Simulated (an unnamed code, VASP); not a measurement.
# One calculation of KTaO3, two programs

```
K Ta O
1.0
     3.87043    0.00000    0.00000
     0.00000    3.87043    0.00000
     0.00000    0.00000    4.03666
K Ta O
1 1 3
Cartesian
  0.0000 0.0000 0.0000
  1.9352 1.9352 2.0183
  1.9352 1.9352 0.0000
  1.9352 0.0000 2.0183
  0.0000 1.9352 2.0183
```

Change from the starting cell: epitaxial_xy strain -3.0%.

Alike in both runs: task single point; functional r2SCAN; k mesh 6 × 6 × 6; no spin polarisation.

|  | VASP | unnamed code |
| --- | --- | --- |
| version | VASP 6.6.1 | unnamed code |
| potentials or method | VASP PAW PBE potentials, release 64 (K_sv, Ta_pv, O) | plane waves, PAW |
| plane-wave cutoff (eV) | 520 | 500 |
| occupations | gaussian, width 0.01 eV | fixed |
| valence electrons in the cell | 38 | 40 |

VASP gave:

* gap on the k mesh at the Fermi level (eV): 2.66
* pressure (GPa): 13.5
* traceless stress, the component that is largest in VASP (GPa): -12.53

Q: Estimate the unnamed code's values.

A: gap on the k mesh at the Fermi level (eV): 2.70; pressure (GPa): 12.3; traceless stress, the component that is largest in VASP (GPa): -12.30.

VASP's potentials were made for PBE, not for r2SCAN. VASP's potentials hold 38 valence electrons a cell and the unnamed code's 40, so a difference there can come from the potentials and not from the codes.

Spin-orbit coupling is off throughout.

How long it took:

|  | VASP | unnamed code |
| --- | --- | --- |
| wall time | not given | 3.5 s |
| run on | 1 core | 2 threads |
| processor | Intel Xeon 6975P-C (Granite Rapids) | AMD EPYC 7R13 (Zen 3) |
| launch command | `mpirun -np 1 vasp_std > vasp.out` | `dft run input.yaml --threads 2 --pin off --max-ram 29491MiB --backend cpu --events-out ev --progress --plain --runs-dir out` |

Each time is that of a single run on a host shared with other jobs, which can slow it. A time includes anything else that the run computed. The unnamed code was a development build.
